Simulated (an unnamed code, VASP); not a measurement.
# One calculation of Zr5F, two programs

```xyz
6
Lattice="3.1870 0.0000 0.0000 -1.5935 2.7600 0.0000 0.0000 0.0000 13.9751" Properties=species:S:1:pos:R:3 pbc="T T T"
Zr    1.5935    0.9200   12.1800
Zr    0.0000    1.8400    9.6511
Zr    1.5935    0.9200    6.9875
Zr    0.0000    1.8400    4.3239
Zr    1.5935    0.9200    1.7950
F     0.0000    1.8400    0.0000
```

Change from the starting cell: species swapped into the CeMg5 type (P-6m2, No. 187).

Alike in both runs: functional PBE; k mesh 6 × 6 × 1; occupations gaussian, width 0.1 eV; no spin polarisation.

The unnamed code relaxed the structure, and its values are those at the end. VASP's run is a single point on that final structure, the one shown.

```csv
,VASP,unnamed code
version,VASP 6.6.1,unnamed code
potentials or method,"VASP PAW PBE potentials, release 64 (Zr_sv, F)","scalar-relativistic, plane waves, PAW"
plane-wave cutoff (eV),600,420
valence electrons in the cell,67,67
```

|  | VASP | unnamed code | unnamed code less VASP |
| --- | --- | --- | --- |
| gap on the k mesh at the Fermi level (eV) | none | none | - |
| pressure (GPa) | 0.0 | 0.0 | +0.02 |
| rms of the force components (eV/Å) | 0.004 | 0.004 | +0.0004 |

A gap of «none» marks a metal or a gap that the smearing closes.

The k mesh is coarse, so the values compare programs but aren't converged.

Time and hardware:

- unnamed code: 47 s of wall time on 1 thread of an Intel Xeon at 2.7 GHz, started by `dft run input.yaml --threads 1 --pin off --max-ram 2560MiB --backend cpu --events-out ev --progress --plain --runs-dir out`.

Each time is that of a single run on a shared host, so it is rough. The unnamed code's time covers its whole relaxation, of 12 steps. The unnamed code was a development build. These times show the scale of the cost.
